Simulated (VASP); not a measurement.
Write the native input for VASP 6.6.1 that does the following.

| Quantity | Value |
| --- | --- |
| Task | single point |
| Functional | PBE |
| Dispersion | D3(BJ) |
| Potentials or basis | VASP PAW PBE potentials, release 64 (Mg, Se) |
| Cutoff | 520 eV |
| k mesh | 6 × 6 × 1 |
| Occupations | gaussian, width 0.02 eV |
| Spin | no spin polarisation |
| Dipole correction | yes |
| Further INCAR settings | ALGO = Normal; EDIFF = 1e-06; NBANDS = 11; NELMDL = -8 |

The structure of MgSe lies in POSCAR:

```
MgSe
1.0
    4.1940000000      0.0000000000      0.0000000000
   -2.0970000000      3.6321105435      0.0000000000
    0.0000000000      0.0000000000     28.0000000000
Mg Se
1 1
Direct
    0.3333333333      0.6666666667      0.5127500000
    0.6666666667      0.3333333333      0.4872500000
```

The input as run:

INCAR

```
SYSTEM = MgSe
PREC = Accurate
ENCUT = 520
EDIFF = 1E-6
ISMEAR = 0
SIGMA = 0.02
LREAL = .FALSE.
LASPH = .TRUE.
NELM = 120
ALGO = Normal
ISIF = 2
LWAVE = .FALSE.
LCHARG = .TRUE.
LDIPOL = .TRUE.
IDIPOL = 3
DIPOL = 0.5 0.5 0.500
GGA = PE
IVDW = 12
LELF = .TRUE.
LVHAR = .TRUE.
LVACPOTAV = .TRUE.
NBANDS = 11
GGA_COMPAT = .FALSE.
NELMDL = -8
```

KPOINTS

```
Automatic mesh
0
G
  6 6 1
  0 0 0
```

Potentials or basis: VASP PAW PBE potentials, release 64 (Mg, Se).

Command:

```console
$ cat potpaw_PBE.64/Mg/POTCAR potpaw_PBE.64/Se/POTCAR > POTCAR
$ mpirun -np 1 vasp_std > vasp.out
```

Results of the run:

- Largest force: 0.700 eV/Å
- Band gap on the k mesh: 2.47 eV
- Dispersion energy per atom: -0.126 eV

Wall time 90 s on 1 thread of Intel Xeon 8481C, with other jobs on the host, peak memory 0.5 GiB.
